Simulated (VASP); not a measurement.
# GaAs (F-43m) in VASP: vibrations by perturbation theory with PBE

Aim: the vibrations by perturbation theory of GaAs with PBE.

Everything below comes from runs of VASP 6.6.1. Logs are shortened: lines on timing, memory, paths and dates and some standing lists are left out, and cuts for length are marked.

## Step 1: The cell of the first run

It takes space group F-43m (No. 216, cubic). Conventional cell: a = 5.654 Å, b = 5.654 Å, c = 5.654 Å, α = 90.00°, β = 90.00°, γ = 90.00°. Within 3.2 Å of Ga (site symmetry -43m) lie 4 As at 2.45 Å. As (site symmetry -43m) has 4 Ga at 2.45 Å within 3.2 Å.

## Step 2: Vibrations by perturbation theory, PBE

Contents of INCAR:

```
SYSTEM = GaAs
  PREC = Accurate
  ENCUT = 500
  EDIFF = 1E-8
  ISMEAR = 0
  SIGMA = 0.01
  LREAL = .FALSE.
  LASPH = .TRUE.
  NELM = 120
  ALGO = Normal
  ISIF = 2
  LWAVE = .FALSE.
  LCHARG = .TRUE.
  GGA = PE
  IBRION = 8
  NSW = 1
  GGA_COMPAT = .FALSE.
```

Contents of KPOINTS:

```
Automatic mesh
0
G
  6 6 6
  0 0 0
```

Contents of POSCAR:

```
GaAs
1.0
    0.0000000000      2.8268500000      2.8268500000
    2.8268500000      0.0000000000      2.8268500000
    2.8268500000      2.8268500000      0.0000000000
Ga As
1 1
Direct
    0.0000000000      0.0000000000      0.0000000000
    0.2500000000      0.2500000000      0.2500000000
```

Potentials or basis: VASP PAW PBE potentials, release 64 (Ga_d, As).

Launch:

```sh
$ cat potpaw_PBE.64/Ga_d/POTCAR potpaw_PBE.64/As/POTCAR > POTCAR
$ mpirun -np 1 vasp_std > vasp.out
```

OUTCAR:

```text
SYSTEM = GaAs
   PREC = Accurate
   ENCUT = 500
   EDIFF = 1E-8
   ISMEAR = 0
   LREAL = .FALSE.
   LASPH = .TRUE.
   NELM = 120
   ISIF = 2
   GGA = PE
   IBRION = 8
   NSW = 1

 ion  position               nearest neighbor table
   1  0.000  0.000  0.000-   2 2.45   2 2.45   2 2.45   2 2.45
   2  0.250  0.250  0.250-   1 2.45   1 2.45   1 2.45   1 2.45

  LATTYP: Found a face centered cubic cell.
 ALAT       =     5.6537000000

  Lattice vectors:

 A1 = (   0.0000000000,   2.8268500000,   2.8268500000)
 A2 = (   2.8268500000,   0.0000000000,   2.8268500000)
 A3 = (   2.8268500000,   2.8268500000,   0.0000000000)

Analysis of symmetry for initial positions (statically):
=====================================================================
 Subroutine PRICEL returns:
 Original cell was already a primitive cell.

 Routine SETGRP: Setting up the symmetry group for a
 face centered cubic supercell.

 Subroutine GETGRP returns: Found 24 space group operations
 (whereof 24 operations were pure point group operations)
 out of a pool of 48 trial point group operations.

The static configuration has the point symmetry T_d .

Analysis of symmetry for dynamics (positions and initial velocities):
=====================================================================
 Subroutine PRICEL returns:
 Original cell was already a primitive cell.

 Routine SETGRP: Setting up the symmetry group for a
 face centered cubic supercell.

 Subroutine GETGRP returns: Found 24 space group operations
 (whereof 24 operations were pure point group operations)
 out of a pool of 48 trial point group operations.

The dynamic configuration has the point symmetry T_d .

 Subroutine INISYM returns: Found 24 space group operations
 (whereof 24 operations are pure point group operations),
 and found     1 'primitive' translations

----------------------------------------------------------------------------------------

                                     Primitive cell

  volume of cell :      45.1792

  direct lattice vectors                    reciprocal lattice vectors
     0.000000000  2.826850000  2.826850000    -0.176875321  0.176875321  0.176875321
     2.826850000  0.000000000  2.826850000     0.176875321 -0.176875321  0.176875321
     2.826850000  2.826850000  0.000000000     0.176875321  0.176875321 -0.176875321

  length of vectors
     3.997769609  3.997769609  3.997769609     0.306357042  0.306357042  0.306357042

  position of ions in fractional coordinates (direct lattice)
     0.000000000  0.000000000  0.000000000
     0.250000000  0.250000000  0.250000000

  ion indices of the primitive-cell ions
   primitive index   ion index
                 1           1
                 2           2

----------------------------------------------------------------------------------------

 KPOINTS: Automatic mesh

Automatic generation of k-mesh.
 Grid dimensions read from file:
 generate k-points for:    6    6    6

 Generating k-lattice:

  Cartesian coordinates                     Fractional coordinates (reciprocal lattice)
    -0.029479220  0.029479220  0.029479220     0.166666667  0.000000000  0.000000000
     0.029479220 -0.029479220  0.029479220     0.000000000  0.166666667  0.000000000
     0.029479220  0.029479220 -0.029479220     0.000000000  0.000000000  0.166666667

  Length of vectors
     0.051059507  0.051059507  0.051059507

  Shift w.r.t. Gamma in fractional coordinates (k-lattice)
     0.000000000  0.000000000  0.000000000

 Subroutine IBZKPT returns following result:
 ===========================================

 Found     16 irreducible k-points:

 Following reciprocal coordinates:
            Coordinates               Weight
  0.000000  0.000000  0.000000      1.000000
  0.166667  0.000000  0.000000      8.000000
  0.333333  0.000000  0.000000      8.000000
  0.500000  0.000000  0.000000      4.000000
  0.166667  0.166667  0.000000      6.000000
  0.333333  0.166667  0.000000     24.000000
[... 8 lines left out ...]
 -0.333333  0.333333  0.166667     24.000000
 -0.333333  0.500000  0.166667     12.000000
   k-points           NKPTS =     16   k-points in BZ     NKDIM =     16   number of bands    NBANDS=     13
   number of dos      NEDOS =    301   number of ions     NIONS =      2
   total plane-waves  NPLWV =  27000
   dimension x,y,z NGX =    30 NGY =   30 NGZ =   30
   dimension x,y,z NGXF=    60 NGYF=   60 NGZF=   60
   ions per type =               1   1
   NGX,Y,Z   is equivalent  to a cutoff of  12.48, 12.48, 12.48 a.u.
   NGXF,Y,Z  is equivalent  to a cutoff of  24.95, 24.95, 24.95 a.u.
 SYSTEM =  GaAs
   PREC   = accura    normal or accurate (medium, high low for compatibility)
   ISTART =      0    job   : 0-new  1-cont  2-samecut
   ICHARG =      2    charge: 1-file 2-atom 10-const
   ISPIN  =      1    spin polarized calculation?
   LNONCOLLINEAR =      F non collinear calculations
   LSORBIT =      F    spin-orbit coupling
   LASPH  =      T    aspherical Exc in radial PAW
   ENCUT  =  500.0 eV  36.75 Ry    6.06 a.u.   7.29  7.29  7.29*2*pi/ulx,y,z
   NELM   =    120;   NELMIN=  2; NELMDL= -5     # of ELM steps
   EDIFF  = 0.1E-07   stopping-criterion for ELM
   LREAL  =      F    real-space projection
   EDIFFG = 0.1E-06   stopping-criterion for IOM
   NSW    =      1    number of steps for IOM
   IBRION =      8    ionic relax: 0-MD 1-quasi-New 2-CG
   NFREE  =      0    steps in history (QN), initial steepest desc. (CG)
   ISIF   =      2    stress and relaxation
   ISYM   =      2    0-nonsym 1-usesym 2-fastsym
   POTIM  = 0.5000    time-step for ionic-motion
   TEBEG  =    0.0;   TEEND  =   0.0 temperature during run
   PSTRESS=    0.0 pullay stress
   NELECT =      18.0000    total number of electrons
   NUPDOWN=      -1.0000    fix difference up-down
   EMIN   =  10.00;   EMAX   =-10.00  energy-range for DOS
   EFERMI =   0.00;   METHOD = LEGACY
   ISMEAR =     0;   SIGMA  =   0.01  broadening in eV -4-tet -1-fermi 0-gaus
   EFERMI_NEDOS =   21; number of points for ismear=-14 and -15
   IALGO  =     38    algorithm
   IMIX   =      4    mixing-type and parameters
     AMIX     =   0.40;   BMIX     =  1.00
     AMIX_MAG =   1.60;   BMIX_MAG =  1.00
  volume/ion in A,a.u.               =      22.59       152.44
  Fermi-wavevector in a.u.,A,eV,Ry     =   1.204628  2.276417 19.743799  1.451128
  Thomas-Fermi vector in A             =   2.340347
   LORBIT       =      0    0 simple, 1 ext, 2 COOP (PROOUT), +10 PAW based schemes
   GGA     = PE    functional components
   LHFCALC =     F    Hartree Fock is set to
   AEXX    =    0.0000 exact exchange contribution
   IVDW    =     0    specifies the selected vdW correction
   LEPSILON=     F    determine dielectric tensor
   LRPA    =     F    only Hartree local field effects (RPA)
 non-spin polarized calculation
 Gauss-broadening in eV      SIGMA  =   0.01
  energy-cutoff  :      500.00
  volume of cell :       45.18
 maximum number of plane-waves:      1167
 NGX is ok and might be reduce to    30

--------------------------------------- Ionic step        1  -------------------------------------------

 number of electron      17.9999995 magnetization

 Free energy of the ion-electron system (eV)
  ---------------------------------------------------
  ext. energy  EPLUGINS =         0.00000000
  ---------------------------------------------------
  free energy    TOTEN  =        -8.22690918 eV

  energy without entropy =       -8.22690918  energy(sigma->0) =       -8.22690918

 E-fermi :   4.0528     XC(G=0):  -9.5833

 val. band max:        3.9406292944   @ k =   0.0000   0.0000   0.0000
 cond. band min:       4.4586426231   @ k =   0.0000   0.0000   0.0000
 fundamental gap:      0.5180133287
 Fermi energy:         4.0528475433

 k-point     1 :       0.0000    0.0000    0.0000
  band No.  band energies     occupation
      1     -10.8783      2.00000
      2     -10.8783      2.00000
      3     -10.8783      2.00000
      4     -10.7994      2.00000
      5     -10.7994      2.00000
      6      -8.7855      2.00000
      7       3.9406      2.00000
      8       3.9406      2.00000
      9       3.9406      2.00000
     10       4.4586      0.00000
     11       7.6632      0.00000
     12       7.6632      0.00000
     13       7.6632      0.00000
[... 228 lines left out ...]
      2     -10.8426      2.00000
      3     -10.8334      2.00000
      4     -10.8143      2.00000
      5     -10.7923      2.00000
      6      -6.2349      2.00000
      7      -2.7482      2.00000
      8       0.5928      2.00000
      9       0.7362      2.00000
     10       7.2118      0.00000
     11       7.3876      0.00000
     12      11.0511      0.00000
     13      11.3413      0.00000

------------------------ aborting loop because EDIFF is reached ----------------------------------------

  FORCE on cell =-STRESS in cart. coord.  units (eV):
  Direction    XX          YY          ZZ          XY          YZ          ZX
  --------------------------------------------------------------------------------------
  -------------------------------------------------------------------------------------
  Total        0.9718303      0.9718303      0.9718303      0.0000000      0.0000000     -0.0000000
  in kB       34.4637657     34.4637657     34.4637657      0.0000000      0.0000000     -0.0000000
  external PRESSURE =      34.4637657 kB  Pullay stress =       0.0000000 kB

 VOLUME and BASIS-vectors are now :
 -----------------------------------------------------------------------------
  energy-cutoff  :      500.00
  volume of cell :       45.18
      direct lattice vectors                 reciprocal lattice vectors
     0.000000000  2.826850000  2.826850000    -0.176875321  0.176875321  0.176875321
     2.826850000  0.000000000  2.826850000     0.176875321 -0.176875321  0.176875321
     2.826850000  2.826850000  0.000000000     0.176875321  0.176875321 -0.176875321

 POSITION                                       TOTAL-FORCE (eV/Angst)
 -----------------------------------------------------------------------------------
      0.00000      0.00000      0.00000        -0.000000     -0.000000     -0.000000
      1.41342      1.41342      1.41342         0.000000      0.000000      0.000000
 -----------------------------------------------------------------------------------
    total drift:                               -0.000000     -0.000000     -0.000000

  FREE ENERGIE OF THE ION-ELECTRON SYSTEM (eV)
  ---------------------------------------------------
  free  energy   TOTEN  =        -8.2269091832 eV

  energy  without entropy=       -8.2269091832  energy(sigma->0) =       -8.22690918

[... ionic steps 2 to 3 ...]

--------------------------------------- Ionic step        4  -------------------------------------------

------------------------ aborting loop because EDIFF is reached ----------------------------------------

[... ionic steps 5 to 6 ...]

--------------------------------------- Ionic step        7  -------------------------------------------

 Free energy of the ion-electron system (eV)
  ---------------------------------------------------
  ---------------------------------------------------
  free energy    TOTEN  =        -0.04387874 eV

  energy without entropy =       -0.04387874

------------------------ aborting loop because EDIFF is reached ----------------------------------------

 INTERNAL STRAIN TENSOR  FOR ION    2  DIRECTION 1   (eV/Angst):
 -----------------------------------------------------------------------------
     0.01909  0.00000  0.00000
     0.00000 -0.00764 -7.57928
     0.00000 -7.57928 -0.00764

 INTERNAL STRAIN TENSOR FOR ION    2 for displacements in x,y,z  (eV/Angst):
          X           Y           Z          XY          YZ          ZX
  --------------------------------------------------------------------------------
  x    -0.00000     0.00000     0.00000     0.00000    -7.57928     0.00000
  y     0.00000     0.00000     0.00000     0.00000     0.00000    -7.57928
  z     0.00000     0.00000    -0.00000    -7.57928     0.00000     0.00000

 SECOND DERIVATIVES (NOT SYMMETRIZED)
 ------------------------------------
               1X          1Y          1Z          2X          2Y          2Z
  1X    -9.541641    0.000000    0.000000    9.541641    0.000000    0.000000
  1Y     0.000000   -9.541641    0.000000    0.000000    9.541641    0.000000
  1Z     0.000000    0.000000   -9.541641    0.000000    0.000000    9.541641
  2X     9.593140    0.000000    0.000000   -9.593140    0.000000    0.000000
  2Y     0.000000    9.593140    0.000000    0.000000   -9.593140    0.000000
  2Z     0.000000    0.000000    9.593140    0.000000    0.000000   -9.593140

 Eigenvectors and eigenvalues of the dynamical matrix
 ----------------------------------------------------

   1 f  =    8.046108 THz    50.555187 2PiTHz  268.389269 cm-1    33.276013 meV
             X         Y         Z           dx          dy          dz
      0.000000  0.000000  0.000000     0.718768    0.000000    0.000000
      1.413425  1.413425  1.413425    -0.695250    0.000000    0.000000
[... 21 lines left out ...]
   6 f/i=    0.010822 THz     0.067994 2PiTHz    0.360970 cm-1     0.044755 meV
             X         Y         Z           dx          dy          dz
      0.000000  0.000000  0.000000     0.145985   -0.367079    0.572113
      1.413425  1.413425  1.413425     0.150923   -0.379496    0.591466

--------------------------------------------------------------------------------------------------------

 ELASTIC MODULI CONTR FROM IONIC RELAXATION (kBar)
 Direction    XX          YY          ZZ          XY          YZ          ZX
 --------------------------------------------------------------------------------
 XX          -0.0000     -0.0000     -0.0000      0.0000      0.0000      0.0000
 YY          -0.0000     -0.0000     -0.0000      0.0000      0.0000      0.0000
 ZZ          -0.0000     -0.0000     -0.0000      0.0000      0.0000      0.0000
 XY           0.0000      0.0000      0.0000   -210.3488      0.0000      0.0000
 YZ           0.0000      0.0000      0.0000      0.0000   -210.3488      0.0000
 ZX           0.0000      0.0000      0.0000      0.0000      0.0000   -210.3488
 --------------------------------------------------------------------------------
```

It took 2.2 min on 1 thread of Intel Xeon 8481C, shared host; peak memory 0.23 GiB.

Results:

* Highest phonon frequency at Γ, LO-TO splitting left out: 268 cm⁻¹

Phonon frequencies in cm⁻¹ (negative: imaginary):
| q point | frequencies |
| --- | --- |
| (0.000, 0.000, 0.000) | 0 0 0 268 268 268 |

Caveat: the cell stands under pressure or tension, which shifts response properties.
